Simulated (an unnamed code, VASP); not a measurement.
One calculation of MgZn5O6, two programs

Contents of INCAR:

```
SYSTEM = MgZn5O6
PREC     = Accurate       ! precision mode
ENCUT    = 600            ! plane-wave cutoff, eV
EDIFF    = 1E-6           ! SCF threshold, eV
ISMEAR   = 0              ! smearing method
SIGMA    = 0.02           ! smearing width, eV
LREAL    = .False.        ! projectors in reciprocal space
LASPH    = .True.         ! aspherical terms in the spheres
NELM     = 80             ! most SCF steps
ALGO     = Normal         ! electronic algorithm
ISIF     = 3              ! what is computed and relaxed
LWAVE    = .False.        ! write WAVECAR
LCHARG   = .False.        ! write CHGCAR
GGA      = PE             ! functional
IBRION   = 2              ! ionic algorithm
NSW      = 65             ! ionic steps
EDIFFG   = -0.01          ! ionic threshold
```

KPOINTS

```
regular mesh
0
Gamma
  12 12 2
  0 0 0
```

The input POSCAR:

```
MgZn5O6
1.0
    3.3263189113      0.0000000000      0.0000000000
   -1.6631594556      2.8806766782      0.0000000000
    0.0000000000      0.0000000000     15.4064048694
Mg Zn O
1 5 6
Direct
    0.3333333333      0.6666666667      0.0020610813
    0.6666666667      0.3333333333      0.1687277480
    0.3333333333      0.6666666667      0.3353944147
    0.6666666667      0.3333333333      0.5020610813
    0.3333333333      0.6666666667      0.6687277480
    0.6666666667      0.3333333333      0.8353944147
    0.3333333333      0.6666666667      0.1328055853
    0.6666666667      0.3333333333      0.2994722520
    0.3333333333      0.6666666667      0.4661389187
    0.6666666667      0.3333333333      0.6328055853
    0.3333333333      0.6666666667      0.7994722520
    0.6666666667      0.3333333333      0.9661389187
```

Input for the unnamed code:

```yaml
crystal:
  lattice:
    - [3.3263189113, 0.0, 0.0]
    - [-1.6631594556, 2.8806766782, 0.0]
    - [0.0, 0.0, 15.4064048694]
  atoms:
    - { symbol: Mg, position: [0.3333333333, 0.6666666667, 0.0020610813] }
    - { symbol: Zn, position: [0.6666666667, 0.3333333333, 0.168727748] }
    - { symbol: O, position: [0.3333333333, 0.6666666667, 0.1328055853] }
    - { symbol: O, position: [0.6666666667, 0.3333333333, 0.299472252] }
    - { symbol: Zn, position: [0.3333333333, 0.6666666667, 0.3353944147] }
    - { symbol: Zn, position: [0.6666666667, 0.3333333333, 0.5020610813] }
    - { symbol: O, position: [0.3333333333, 0.6666666667, 0.4661389187] }
    - { symbol: O, position: [0.6666666667, 0.3333333333, 0.6328055853] }
    - { symbol: Zn, position: [0.3333333333, 0.6666666667, 0.668727748] }
    - { symbol: Zn, position: [0.6666666667, 0.3333333333, 0.8353944147] }
    - { symbol: O, position: [0.3333333333, 0.6666666667, 0.799472252] }
    - { symbol: O, position: [0.6666666667, 0.3333333333, 0.9661389187] }
basis:
  ecutwfc: 420
kpoints:
  mp_grid: { grid: [12, 12, 2] }
hamiltonian:
  xc: pbe
scf:
  occupations: { method: gaussian, width: 0.02 }
output:
  forces: true
  stress: true
  eigenvalues: true
  populations: true
relax:
  adjacent_minimum: "off"
  f_tol: 0.01
  max_steps: 45
  cell: { stress_tol: 0.05 }
```

Alike in both runs: task relaxation of cell and atoms; functional PBE; k mesh 12 × 12 × 2; occupations gaussian, width 0.02 eV; no spin polarisation.

|  | VASP | unnamed code |
| --- | --- | --- |
| version | VASP 6.6.1 | unnamed code |
| potentials or method | VASP PAW PBE potentials, release 64 (Mg, Zn, O) | scalar-relativistic, plane waves, PAW |
| plane-wave cutoff (eV) | 600 | 420 |
| valence electrons in the cell | 98 | 106 |

|  | VASP | unnamed code | unnamed code less VASP |
| --- | --- | --- | --- |
| gap on the k mesh at the Fermi level, each at its own relaxed structure (eV) | 0.97 | 0.99 | +0.022 |
| relaxed volume (Å³/atom) | 12.35 | 12.31 | -0.047 |

VASP's potentials hold 98 valence electrons a cell and the unnamed code's 106, so a difference there can come from the potentials and not from the codes.

Run times:

- unnamed code: 211 s of wall time on 2 threads of an Arm Neoverse V1, started by `dft run input.yaml --threads 2 --pin off --max-ram 5120MiB --backend cpu --events-out ev --progress --plain --runs-dir out`.

Each time is that of a single run on a shared host, so it is rough. The unnamed code's time covers its whole relaxation, of 9 steps. The unnamed code was a development build. These times show the scale of the cost.
